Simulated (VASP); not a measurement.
Here is a VASP 6.6.1 calculation.

File INCAR:

```
ALGO = Normal
EDIFF = 1E-7
ENCUT = 520
GGA = PE
ISIF = 2
ISMEAR = -1
ISPIN = 2
LASPH = T
LCHARG = T
LELF = T
LMAXMIX = 6
LORBIT = 11
LREAL = F
LVHAR = T
LWAVE = F
MAGMOM = 7
NBANDS = 18
NELM = 150
PREC = Accurate
SIGMA = 0.1
```

KPOINTS

```
k-points
0
Gamma
  13 13 13
```

Contents of POSCAR:

```
Eu
1.0
   -2.0184225101      2.0184225101      2.0184225101
    2.0184225101     -2.0184225101      2.0184225101
    2.0184225101      2.0184225101     -2.0184225101
Eu
1
Direct
    0.0000000000      0.0000000000      0.0000000000
```

Potentials or basis: VASP PAW PBE potentials, release 64 (Eu).

The run is started by

```bash
$ cat potpaw_PBE.64/Eu/POTCAR > POTCAR
$ mpirun -np 1 vasp_std > vasp.out
```

Task: Estimate the site moments.

Result: Eu +6.63 μB.

Task: Predict the pressure.

Result: 5.1 GPa.

Task: What does it give for the net moment?

Result: 7.18 μB per cell.

Caveat: the cell stands under pressure. The state reached can hang on the start; a lower one may exist.

Run time: the PBE single point behind this needed 3.8 min on one MPI rank of virtual AMD Turin. The host was shared, so the time is rough.
